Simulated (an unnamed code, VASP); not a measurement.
## ZrO2 in VASP and in the unnamed code

```
Zr O
1.0
     4.86765    0.00000    0.00000
     0.00000    4.86765    0.00000
     0.00000    0.00000    3.25703
Zr O
2 4
Direct
  0.00000 0.00000 0.01151
  0.50000 0.50000 0.48849
  0.69424 0.30576 0.99615
  0.19424 0.19424 0.50385
  0.80576 0.80576 0.50385
  0.30576 0.69424 0.99615
```

Change from the starting cell: mode 5 (124.3 1/cm) frozen in, largest displacement +0.037 Å.

Alike in both runs: task single point; functional r2SCAN; k mesh 6 × 6 × 8; occupations gaussian, width 0.05 eV; no spin polarisation.

|  | VASP | unnamed code |
| --- | --- | --- |
| version | VASP 6.6.1 | unnamed code |
| potentials or method | VASP PAW PBE potentials, release 64 (Zr_sv, O) | scalar-relativistic, plane waves, PAW |
| plane-wave cutoff (eV) | 660 | 500 |
| valence electrons in the cell | 48 | 48 |

|  | VASP | unnamed code | unnamed code less VASP |
| --- | --- | --- | --- |
| gap on the k mesh at the Fermi level (eV) | 4.12 | 4.14 | +0.015 |
| least direct gap on the mesh (eV) | 4.12 | 4.14 | +0.015 |
| pressure (GPa) | 0.2 | 0.1 | -0.12 |
| traceless stress, the component that is largest in VASP (GPa) | 0.18 | 0.04 | -0.143 |
| rms of the force components (eV/Å) | 0.069 | 0.066 | -0.0029 |

VASP's potentials were made for PBE, not for r2SCAN. Atom by atom the forces differ by 0.006 eV/Å (rms over components). With one functional, cell and mesh, what is left measures potentials, basis and numerics.

Run times:

|  | VASP | unnamed code |
| --- | --- | --- |
| wall time | not given | 8.4 s |
| run on | 1 core | 2 threads |
| processor | virtual AMD Turin | AMD EPYC 7R32 (Zen 2) |
| launch command | `mpirun -np 1 vasp_std > vasp.out` | `dft run input.yaml --threads 2 --pin off --max-ram 5120MiB --backend cpu --events-out ev --progress --plain --runs-dir out` |

Each run was timed once on a shared host, so it is rough. A time includes anything else that the run computed. The unnamed code was a development build. These times show the scale of the cost.
